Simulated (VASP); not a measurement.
# GaN in VASP: single point with PBE+D3(BJ)

Aim: the single point of GaN with PBE+D3(BJ).

Everything below comes from runs of VASP 6.6.1. Logs are shortened: lines on timing, memory, paths and dates and some standing lists are left out, and cuts for length are marked.

### 1 The cell of the first run

The cell holds a slab with vacuum, 4 atoms: a = 3.207 Å, b = 3.207 Å, c = 17.500 Å, α = 90.00°, β = 90.00°, γ = 120.00°.

### 2 Single point, PBE+D3(BJ) (layers slid over each other)

File INCAR:

```
SYSTEM = GaN
  PREC = Accurate
  ENCUT = 520
  EDIFF = 1E-6
  ISMEAR = 0
  SIGMA = 0.05
  LREAL = .FALSE.
  LASPH = .TRUE.
  NELM = 120
  ALGO = Normal
  ISIF = 2
  LWAVE = .FALSE.
  LCHARG = .FALSE.
  LDIPOL = .TRUE.
  IDIPOL = 3
  DIPOL = 0.5 0.5 0.374
  GGA = PE
  IVDW = 12
  NBANDS = 26
  GGA_COMPAT = .FALSE.
  NELMDL = -8
```

File KPOINTS:

```
Automatic mesh
0
G
  9 9 1
  0 0 0
```

File POSCAR:

```
GaN
1.0
    3.2065728721      0.0000000000      0.0000000000
   -1.6032864360      2.7769735663      0.0000000000
    0.0000000000      0.0000000000     17.5000000000
Ga N
2 2
Direct
    0.3333333333      0.6666666667      0.2571428571
    0.6666666667      1.3333333333      0.4914285714
    0.6666666667      0.3333333333      0.2571428571
    1.0000000000      1.0000000000      0.4914285714
```

Potentials or basis: VASP PAW PBE potentials, release 64 (Ga_d, N).

Run with:

```console
> cat potpaw_PBE.64/Ga_d/POTCAR potpaw_PBE.64/N/POTCAR > POTCAR
> mpirun -np 1 vasp_std > vasp.out
```

OUTCAR:

```text
SYSTEM = GaN
   PREC = Accurate
   ENCUT = 520
   EDIFF = 1E-6
   ISMEAR = 0
   LREAL = .FALSE.
   LASPH = .TRUE.
   NELM = 120
   ISIF = 2
   GGA = PE
   IVDW = 12
   NELMDL = -8
 IVDW          = 12

 ion  position               nearest neighbor table
   1  0.333  0.667  0.257-   3 1.85   3 1.85   3 1.85
   2  0.667  0.333  0.491-   4 1.85   4 1.85   4 1.85
   3  0.667  0.333  0.257-   1 1.85   1 1.85   1 1.85
   4  0.000  0.000  0.491-   2 1.85   2 1.85   2 1.85

  LATTYP: Found a hexagonal cell.
 ALAT       =     3.2065728721
 C/A-ratio  =     5.4575400897

  Lattice vectors:

 A1 = (   3.2065728721,   0.0000000000,   0.0000000000)
 A2 = (  -1.6032864360,   2.7769735663,   0.0000000000)
 A3 = (   0.0000000000,   0.0000000000,  17.5000000000)

Analysis of symmetry for initial positions (statically):
=====================================================================
 Subroutine PRICEL returns:
 Original cell was already a primitive cell.

 Routine SETGRP: Setting up the symmetry group for a
 hexagonal supercell.

 Subroutine GETGRP returns: Found  6 space group operations
 (whereof  6 operations were pure point group operations)
 out of a pool of 24 trial point group operations.

The static configuration has the point symmetry C_3v.

Analysis of symmetry for dynamics (positions and initial velocities):
=====================================================================
 Subroutine PRICEL returns:
 Original cell was already a primitive cell.

 Routine SETGRP: Setting up the symmetry group for a
 hexagonal supercell.

 Subroutine GETGRP returns: Found  6 space group operations
 (whereof  6 operations were pure point group operations)
 out of a pool of 24 trial point group operations.

The dynamic configuration has the point symmetry C_3v.

 Subroutine INISYM returns: Found  6 space group operations
 (whereof  6 operations are pure point group operations),
 and found     1 'primitive' translations

----------------------------------------------------------------------------------------

                                     Primitive cell

  volume of cell :     155.8299

  direct lattice vectors                    reciprocal lattice vectors
     3.206572872  0.000000000  0.000000000     0.311859434  0.180052128  0.000000000
    -1.603286436  2.776973566  0.000000000     0.000000000  0.360104256  0.000000000
     0.000000000  0.000000000 17.500000000     0.000000000  0.000000000  0.057142857

  length of vectors
     3.206572872  3.206572872 17.500000000     0.360104256  0.360104256  0.057142857

  position of ions in fractional coordinates (direct lattice)
     0.333333333  0.666666667  0.257142857
     0.666666667  0.333333333  0.491428571
     0.666666667  0.333333333  0.257142857
     0.000000000  0.000000000  0.491428571

  ion indices of the primitive-cell ions
   primitive index   ion index
                 1           1
                 2           2
                 3           3
                 4           4

----------------------------------------------------------------------------------------

 KPOINTS: Automatic mesh

Automatic generation of k-mesh.
 Grid dimensions read from file:
 generate k-points for:    9    9    1

 Generating k-lattice:

  Cartesian coordinates                     Fractional coordinates (reciprocal lattice)
     0.034651048  0.020005792  0.000000000     0.111111111 -0.000000000  0.000000000
     0.000000000  0.040011584  0.000000000     0.000000000  0.111111111  0.000000000
     0.000000000  0.000000000  0.057142857     0.000000000  0.000000000  1.000000000

  Length of vectors
     0.040011584  0.040011584  0.057142857

  Shift w.r.t. Gamma in fractional coordinates (k-lattice)
     0.000000000  0.000000000  0.000000000

 Subroutine IBZKPT returns following result:
 ===========================================

 Found     12 irreducible k-points:

 Following reciprocal coordinates:
            Coordinates               Weight
  0.000000  0.000000  0.000000      1.000000
  0.111111  0.000000  0.000000      6.000000
  0.222222  0.000000  0.000000      6.000000
  0.333333  0.000000  0.000000      6.000000
  0.444444  0.000000  0.000000      6.000000
  0.111111  0.111111  0.000000      6.000000
  0.222222  0.111111  0.000000     12.000000
  0.333333  0.111111  0.000000     12.000000
  0.444444  0.111111  0.000000      6.000000
  0.222222  0.222222  0.000000      6.000000
  0.333333  0.222222  0.000000     12.000000
  0.333333  0.333333  0.000000      2.000000
   k-points           NKPTS =     12   k-points in BZ     NKDIM =     12   number of bands    NBANDS=     26
   number of dos      NEDOS =    301   number of ions     NIONS =      4
   total plane-waves  NPLWV =  80640
   dimension x,y,z NGX =    24 NGY =   24 NGZ =  140
   dimension x,y,z NGXF=    48 NGYF=   48 NGZF=  280
   ions per type =               2   2
   NGX,Y,Z   is equivalent  to a cutoff of  12.44, 12.44, 13.30 a.u.
   NGXF,Y,Z  is equivalent  to a cutoff of  24.89, 24.89, 26.60 a.u.
 SYSTEM =  GaN
   PREC   = accura    normal or accurate (medium, high low for compatibility)
   ISTART =      0    job   : 0-new  1-cont  2-samecut
   ICHARG =      2    charge: 1-file 2-atom 10-const
   ISPIN  =      1    spin polarized calculation?
   LNONCOLLINEAR =      F non collinear calculations
   LSORBIT =      F    spin-orbit coupling
   LASPH  =      T    aspherical Exc in radial PAW
   ENCUT  =  520.0 eV  38.22 Ry    6.18 a.u.   5.96  5.96 32.54*2*pi/ulx,y,z
   NELM   =    120;   NELMIN=  2; NELMDL= -8     # of ELM steps
   EDIFF  = 0.1E-05   stopping-criterion for ELM
   LREAL  =      F    real-space projection
[... 7 lines left out ...]
   TEBEG  =    0.0;   TEEND  =   0.0 temperature during run
   PSTRESS=    0.0 pullay stress
   NELECT =      36.0000    total number of electrons
   NUPDOWN=      -1.0000    fix difference up-down
   EMIN   =  10.00;   EMAX   =-10.00  energy-range for DOS
   EFERMI =   0.00;   METHOD = LEGACY
   ISMEAR =     0;   SIGMA  =   0.05  broadening in eV -4-tet -1-fermi 0-gaus
   EFERMI_NEDOS =   21; number of points for ismear=-14 and -15
   IALGO  =     38    algorithm
   IMIX   =      4    mixing-type and parameters
     AMIX     =   0.40;   BMIX     =  1.00
     AMIX_MAG =   1.60;   BMIX_MAG =  1.00
  volume/ion in A,a.u.               =      38.96       262.90
  Fermi-wavevector in a.u.,A,eV,Ry     =   1.004520  1.898268 13.729107  1.009061
  Thomas-Fermi vector in A             =   2.137141
   LORBIT       =      0    0 simple, 1 ext, 2 COOP (PROOUT), +10 PAW based schemes
   GGA     = PE    functional components
   LHFCALC =     F    Hartree Fock is set to
   AEXX    =    0.0000 exact exchange contribution
   IVDW    =    12    specifies the selected vdW correction
   LEPSILON=     F    determine dielectric tensor
   LRPA    =     F    only Hartree local field effects (RPA)
 non-spin polarized calculation
 Gauss-broadening in eV      SIGMA  =   0.05
  energy-cutoff  :      520.00
  volume of cell :      155.83
 maximum number of plane-waves:      4254
 NGX is ok and might be reduce to    24
   NGX = 11   NGY = 11   NGZ = 65

 dipolmoment           0.000000      0.000000     -0.000034 electrons x Angstroem

 number of electron      35.9999985 magnetization

 dipolmoment           0.000000      0.000000      0.004098 electrons x Angstroem

 Free energy of the ion-electron system (eV)
  ---------------------------------------------------
  ext. energy  EPLUGINS =         0.00000000
  ---------------------------------------------------
  free energy    TOTEN  =       -22.92935161 eV

  energy without entropy =      -22.92935161  energy(sigma->0) =      -22.92935161

 E-fermi :  -1.9769     XC(G=0):  -4.5538

 val. band max:       -2.2628827618   @ k =   0.3333   0.3333   0.0000
 cond. band min:      -0.4028201301   @ k =   0.0000   0.0000   0.0000
 fundamental gap:      1.8600626317
 Fermi energy:        -1.9769047054

 k-point     1 :       0.0000    0.0000    0.0000
  band No.  band energies     occupation
      1     -17.6180      2.00000
      2     -17.5374      2.00000
      3     -15.6891      2.00000
      4     -15.6891      2.00000
      5     -15.6096      2.00000
      6     -15.6096      2.00000
[... 18 lines left out ...]
     25       5.2672      0.00000
     26       7.3858      0.00000

 k-point     2 :       0.1111    0.0000    0.0000
  band No.  band energies     occupation
      1     -17.5256      2.00000
      2     -17.4452      2.00000
      3     -15.6950      2.00000
      4     -15.6546      2.00000
      5     -15.6153      2.00000
      6     -15.5751      2.00000
[... 18 lines left out ...]
     25       5.3146      0.00000
     26       7.5721      0.00000

 k-point     3 :       0.2222    0.0000    0.0000
  band No.  band energies     occupation
      1     -17.3053      2.00000
      2     -17.2251      2.00000
      3     -15.6918      2.00000
      4     -15.6117      2.00000
      5     -15.5651      2.00000
      6     -15.4975      2.00000
[... 18 lines left out ...]
     25       5.5358      0.00000
     26       6.7941      0.00000

 k-point     4 :       0.3333    0.0000    0.0000
  band No.  band energies     occupation
      1     -17.0945      2.00000
      2     -17.0145      2.00000
      3     -15.6565      2.00000
      4     -15.5758      2.00000
      5     -15.5382      2.00000
      6     -15.4595      2.00000
[... 18 lines left out ...]
     25       5.8749      0.00000
     26       6.7344      0.00000

 k-point     5 :       0.4444    0.0000    0.0000
  band No.  band energies     occupation
      1     -16.9889      2.00000
      2     -16.9089      2.00000
      3     -15.6179      2.00000
      4     -15.5642      2.00000
      5     -15.5365      2.00000
      6     -15.4835      2.00000
[... 18 lines left out ...]
     25       6.7345      0.00000
     26       7.1765      0.00000

 k-point     6 :       0.1111    0.1111    0.0000
  band No.  band energies     occupation
      1     -17.3689      2.00000
      2     -17.2886      2.00000
      3     -15.7009      2.00000
      4     -15.6210      2.00000
      5     -15.5890      2.00000
      6     -15.5094      2.00000
[... 18 lines left out ...]
     25       5.4600      0.00000
     26       7.0146      0.00000

 k-point     7 :       0.2222    0.1111    0.0000
  band No.  band energies     occupation
      1     -17.1539      2.00000
      2     -17.0738      2.00000
      3     -15.6884      2.00000
      4     -15.6080      2.00000
      5     -15.5214      2.00000
      6     -15.4896      2.00000
[... 18 lines left out ...]
     25       6.0121      0.00000
     26       6.5410      0.00000

 k-point     8 :       0.3333    0.1111    0.0000
  band No.  band energies     occupation
      1     -17.0022      2.00000
      2     -16.9222      2.00000
      3     -15.6512      2.00000
      4     -15.5704      2.00000
      5     -15.5518      2.00000
      6     -15.4716      2.00000
[... 18 lines left out ...]
     25       6.3723      0.00000
     26       7.0156      0.00000

 k-point     9 :       0.4444    0.1111    0.0000
  band No.  band energies     occupation
      1     -16.9538      2.00000
      2     -16.8739      2.00000
      3     -15.6299      2.00000
      4     -15.5640      2.00000
      5     -15.5484      2.00000
      6     -15.4833      2.00000
[... 18 lines left out ...]
     25       7.1128      0.00000
     26       7.3377      0.00000

 k-point    10 :       0.2222    0.2222    0.0000
  band No.  band energies     occupation
      1     -17.0027      2.00000
      2     -16.9227      2.00000
      3     -15.6797      2.00000
      4     -15.5989      2.00000
      5     -15.5425      2.00000
      6     -15.4754      2.00000
[... 18 lines left out ...]
     25       6.4192      0.00000
     26       6.7140      0.00000

 k-point    11 :       0.3333    0.2222    0.0000
  band No.  band energies     occupation
      1     -16.9185      2.00000
      2     -16.8386      2.00000
      3     -15.6620      2.00000
      4     -15.5809      2.00000
      5     -15.5536      2.00000
      6     -15.4870      2.00000
[... 18 lines left out ...]
     25       6.9785      0.00000
     26       7.5088      0.00000

 k-point    12 :       0.3333    0.3333    0.0000
  band No.  band energies     occupation
      1     -16.8847      2.00000
      2     -16.8047      2.00000
      3     -15.6673      2.00000
      4     -15.5860      2.00000
      5     -15.5500      2.00000
      6     -15.4984      2.00000
[... 18 lines left out ...]
     25       6.9865      0.00000
     26       7.7091      0.00000

------------------------ aborting loop because EDIFF is reached ----------------------------------------

 vacuum level on the upper side and lower side of the slab       (xc-potential included)        -0.093        -0.167

 Edisp (eV)   -0.47283

 E8    (eV) :    -0.1958

  FORCE on cell =-STRESS in cart. coord.  units (eV):
  Direction    XX          YY          ZZ          XY          YZ          ZX
  --------------------------------------------------------------------------------------
  -------------------------------------------------------------------------------------
  Total      -0.17401    -0.17401    -0.46257    -0.00000     0.00000     0.00000
  in kB      -1.78910    -1.78910    -4.75590    -0.00000     0.00000     0.00000
  external pressure =       -2.78 kB  Pullay stress =        0.00 kB

 VOLUME and BASIS-vectors are now :
 -----------------------------------------------------------------------------
  energy-cutoff  :      520.00
  volume of cell :      155.83
      direct lattice vectors                 reciprocal lattice vectors
     3.206572872  0.000000000  0.000000000     0.311859434  0.180052128  0.000000000
    -1.603286436  2.776973566  0.000000000     0.000000000  0.360104256  0.000000000
     0.000000000  0.000000000 17.500000000     0.000000000  0.000000000  0.057142857

 POSITION                                       TOTAL-FORCE (eV/Angst)
 -----------------------------------------------------------------------------------
     -0.00000      1.85132      4.50000        -0.000000     -0.000000      0.085341
      1.60329      0.92566      8.60000        -0.000000      0.000000     -0.094279
      1.60329      0.92566      4.50000         0.000000      0.000000      0.017643
      0.00000      0.00000      8.60000        -0.000000      0.000000     -0.008705
 -----------------------------------------------------------------------------------
    total drift:                                0.000013     -0.000007      0.000722

  FREE ENERGIE OF THE ION-ELECTRON SYSTEM (eV)
  ---------------------------------------------------
  free  energy   TOTEN  =       -23.4021844519 eV

  energy  without entropy=      -23.4021844519  energy(sigma->0) =      -23.40218445

 vacuum level on the upper side and lower side of the slab         2.933         2.864
```

Wall time 2.5 min (1 thread of Intel Xeon 8259CL, shared host); peak memory 0.27 GiB.

Results:

| Item | Value |
| --- | --- |
| Free energy | -23.4022 eV |
| Largest force | 0.094 eV/Å |
| Band gap on the k mesh | 1.86 eV (least direct gap 2.15 eV) |
| Dispersion energy per atom | -0.118 eV |

Forces in eV/Å, atoms in the order of the input:
```
Ga   0.000  0.000  0.085
Ga   0.000  0.000 -0.094
N    0.000  0.000  0.018
N    0.000  0.000 -0.009
```

Caveat: the cell differs from its parent crystal (layers slid over each other).
